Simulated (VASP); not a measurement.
# SbS3 (I4/mmm) in VASP: single point with PBE

Aim: the single point of SbS3 with PBE.

Everything below comes from runs of VASP 6.6.1. Logs are shortened: lines on timing, memory, paths and dates and some standing lists are left out, and cuts for length are marked.

## (1) The cell of the first run

It takes space group I4/mmm (No. 139, tetragonal). The conventional cell has a = 4.341 Å, b = 4.341 Å, c = 9.698 Å, α = 90.00°, β = 90.00°, γ = 90.00°. Within 4.0 Å of Sb (site symmetry 4/mmm) lie 12 S at 3.07 to 3.25 Å. Within 4.0 Å of S (site symmetry 4/mmm) lie 4 Sb at 3.07 Å and 8 S at 3.25 Å. Within 4.0 Å of S (site symmetry -4m2) lie 8 S at 3.07 to 3.25 Å and 4 Sb at 3.25 Å.

## (2) Single point, PBE

Input file INCAR:

```
ALGO     = Normal         # electronic algorithm
EDIFF    = 1E-6           # SCF threshold, eV
ENCUT    = 500            # plane-wave cutoff, eV
GGA      = PE             # functional
GGA_COMPAT= False        
ISIF     = 2              # what is computed and relaxed
ISMEAR   = 0              # smearing method
LASPH    = True           # aspherical terms in the spheres
LCHARG   = True           # write CHGCAR
LELF     = True           # ELF
LREAL    = False          # projectors in reciprocal space
LVHAR    = True         
LWAVE    = False          # write WAVECAR
NBANDS   = 20             # bands
NELM     = 120            # most SCF steps
PREC     = Accurate       # precision mode
SIGMA    = 0.1            # smearing width, eV
```

Input file KPOINTS:

```
k-points
0
Gamma
  6 6 6
```

Input file POSCAR:

```
SbS3
1.0
   -2.1706613379      2.1706613379      4.8487500014
    2.1706613379     -2.1706613379      4.8487500014
    2.1706613379      2.1706613379     -4.8487500014
Sb S
1 3
Direct
    0.0000000000      0.0000000000      0.0000000000
    0.5000000000      0.5000000000      0.0000000000
    0.2500000000      0.7500000000      0.5000000000
    0.7500000000      0.2500000000      0.5000000000
```

Potentials or basis: VASP PAW PBE potentials, release 64 (Sb, S).

Started as:

```bash
cat potpaw_PBE.64/Sb/POTCAR potpaw_PBE.64/S/POTCAR > POTCAR
mpirun -np 1 vasp_std > vasp.out
```

OUTCAR:

```text
EDIFF = 1E-6
   ENCUT = 500
   GGA = PE
   ISIF = 2
   ISMEAR = 0
   LASPH = True
   LREAL = False
   NELM = 120
   PREC = Accurate

 ion  position               nearest neighbor table
   1  0.000  0.000  0.000-   2 3.07   2 3.07   2 3.07   2 3.07   4 3.25   3 3.25   4 3.25   3 3.25
                             4 3.25   4 3.25   3 3.25   3 3.25
   2  0.500  0.500  0.000-   1 3.07   1 3.07   1 3.07   1 3.07
   3  0.250  0.750  0.500-   1 3.25   1 3.25   1 3.25   1 3.25
   4  0.750  0.250  0.500-   1 3.25   1 3.25   1 3.25   1 3.25

  LATTYP: Found a body centered tetragonal cell.
 ALAT       =     4.3413226758
 C/A-ratio  =     2.2337662337

  Lattice vectors:

 A1 = (  -2.1706613379,   2.1706613379,   4.8487500014)
 A2 = (   2.1706613379,  -2.1706613379,   4.8487500014)
 A3 = (   2.1706613379,   2.1706613379,  -4.8487500014)

Analysis of symmetry for initial positions (statically):
=====================================================================
 Subroutine PRICEL returns:
 Original cell was already a primitive cell.

 Routine SETGRP: Setting up the symmetry group for a
 body centered tetragonal supercell.

 Subroutine GETGRP returns: Found 16 space group operations
 (whereof 16 operations were pure point group operations)
 out of a pool of 16 trial point group operations.

The static configuration has the point symmetry D_4h.

Analysis of symmetry for dynamics (positions and initial velocities):
=====================================================================
 Subroutine PRICEL returns:
 Original cell was already a primitive cell.

 Routine SETGRP: Setting up the symmetry group for a
 body centered tetragonal supercell.

 Subroutine GETGRP returns: Found 16 space group operations
 (whereof 16 operations were pure point group operations)
 out of a pool of 16 trial point group operations.

The dynamic configuration has the point symmetry D_4h.

 Subroutine INISYM returns: Found 16 space group operations
 (whereof 16 operations are pure point group operations),
 and found     1 'primitive' translations

----------------------------------------------------------------------------------------

                                     Primitive cell
[... 90 lines left out ...]
   LNONCOLLINEAR =      F non collinear calculations
   LSORBIT =      F    spin-orbit coupling
   LASPH  =      T    aspherical Exc in radial PAW
   ENCUT  =  500.0 eV  36.75 Ry    6.06 a.u.  10.46 10.46 10.46*2*pi/ulx,y,z
   NELM   =    120;   NELMIN=  2; NELMDL= -5     # of ELM steps
   EDIFF  = 0.1E-05   stopping-criterion for ELM
   LREAL  =      F    real-space projection
   EDIFFG = 0.1E-04   stopping-criterion for IOM
   NSW    =      0    number of steps for IOM
   IBRION =     -1    ionic relax: 0-MD 1-quasi-New 2-CG
   NFREE  =      0    steps in history (QN), initial steepest desc. (CG)
   ISIF   =      2    stress and relaxation
   ISYM   =      2    0-nonsym 1-usesym 2-fastsym
   POTIM  = 0.5000    time-step for ionic-motion
   TEBEG  =    0.0;   TEEND  =   0.0 temperature during run
   PSTRESS=    0.0 pullay stress
   NELECT =      23.0000    total number of electrons
   NUPDOWN=      -1.0000    fix difference up-down
   EMIN   =  10.00;   EMAX   =-10.00  energy-range for DOS
   EFERMI =   0.00;   METHOD = LEGACY
   ISMEAR =     0;   SIGMA  =   0.10  broadening in eV -4-tet -1-fermi 0-gaus
   EFERMI_NEDOS =   21; number of points for ismear=-14 and -15
   IALGO  =     38    algorithm
   IMIX   =      4    mixing-type and parameters
     AMIX     =   0.40;   BMIX     =  1.00
     AMIX_MAG =   1.60;   BMIX_MAG =  1.00
  volume/ion in A,a.u.               =      22.85       154.17
  Fermi-wavevector in a.u.,A,eV,Ry     =   1.033617  1.953252 14.535964  1.068363
  Thomas-Fermi vector in A             =   2.167872
   LORBIT       =      0    0 simple, 1 ext, 2 COOP (PROOUT), +10 PAW based schemes
   GGA     = PE    functional components
   LHFCALC =     F    Hartree Fock is set to
   AEXX    =    0.0000 exact exchange contribution
   IVDW    =     0    specifies the selected vdW correction
   LEPSILON=     F    determine dielectric tensor
   LRPA    =     F    only Hartree local field effects (RPA)
 non-spin polarized calculation
 Gauss-broadening in eV      SIGMA  =   0.10
  energy-cutoff  :      500.00
  volume of cell :       91.38
 maximum number of plane-waves:      2332
 NGX is ok and might be reduce to    42

 number of electron      23.0000002 magnetization

 Free energy of the ion-electron system (eV)
  ---------------------------------------------------
  ext. energy  EPLUGINS =         0.00000000
  ---------------------------------------------------
  free energy    TOTEN  =       -13.29862977 eV

  energy without entropy =      -13.27345811  energy(sigma->0) =      -13.28604394

 E-fermi :   5.0415     XC(G=0):  -9.8514

 val. band max:        5.0403861237   @ k =  -0.3333   0.3333   0.0000
 cond. band min:       5.0474737240   @ k =   0.5000   0.3333   0.0000
 fundamental gap:      0.0070876003
 Fermi energy:         5.0414599706

 k-point     1 :       0.0000    0.0000    0.0000
  band No.  band energies     occupation
      1      -8.8379      2.00000
      2      -6.1674      2.00000
      3      -5.6478      2.00000
      4      -2.6284      2.00000
      5       0.2441      2.00000
      6       1.9184      2.00000
[... 541 lines left out ...]
     19      12.7452      0.00000
     20      12.8306      0.00000

 [... further k-points ...]

------------------------ aborting loop because EDIFF is reached ----------------------------------------

  FORCE on cell =-STRESS in cart. coord.  units (eV):
  Direction    XX          YY          ZZ          XY          YZ          ZX
  --------------------------------------------------------------------------------------
  -------------------------------------------------------------------------------------
  Total       -6.4985859     -6.4985859     -3.5206606      0.0000000      0.0000000      0.0000000
  in kB     -113.9345701   -113.9345701    -61.7249602      0.0000000      0.0000000      0.0000000
  external PRESSURE =     -96.5313668 kB  Pullay stress =       0.0000000 kB

 VOLUME and BASIS-vectors are now :
 -----------------------------------------------------------------------------
  energy-cutoff  :      500.00
  volume of cell :       91.38
      direct lattice vectors                 reciprocal lattice vectors
    -2.170661338  2.170661338  4.848750001     0.000000000  0.230344546  0.103119361
     2.170661338 -2.170661338  4.848750001     0.230344546  0.000000000  0.103119361
     2.170661338  2.170661338 -4.848750001     0.230344546  0.230344546  0.000000000

 POSITION                                       TOTAL-FORCE (eV/Angst)
 -----------------------------------------------------------------------------------
      0.00000      0.00000      0.00000         0.000000     -0.000000      0.000000
      0.00000      0.00000      4.84875         0.000000     -0.000000      0.000000
      2.17066      0.00000      2.42438         0.000000      0.000000      0.000000
      0.00000      2.17066      2.42438        -0.000000      0.000000     -0.000000
 -----------------------------------------------------------------------------------
    total drift:                               -0.000000      0.000000      0.000000

  FREE ENERGIE OF THE ION-ELECTRON SYSTEM (eV)
  ---------------------------------------------------
  free  energy   TOTEN  =       -13.2986297715 eV

  energy  without entropy=      -13.2734581085  energy(sigma->0) =      -13.28604394
```

It took 70 s on 1 thread of Intel Xeon 8481C, shared host; peak memory 0.26 GiB.

What came out:

* Free energy: -13.2986 eV
* Pressure: -9.7 GPa
* Band gap on the k mesh: zero (an odd number of electrons rules out a gap without spin polarisation)

Stress tensor (GPa, compression positive):
```
-11.39   0.00   0.00
  0.00 -11.39   0.00
  0.00   0.00  -6.17
```

Caveat: the stress differs along the axes, from -11 to -6 GPa; spin-orbit coupling is left out, which moves the levels of the heavy elements; an odd number of electrons without spin polarisation forces a metal; a magnetic or distorted state may lie lower.
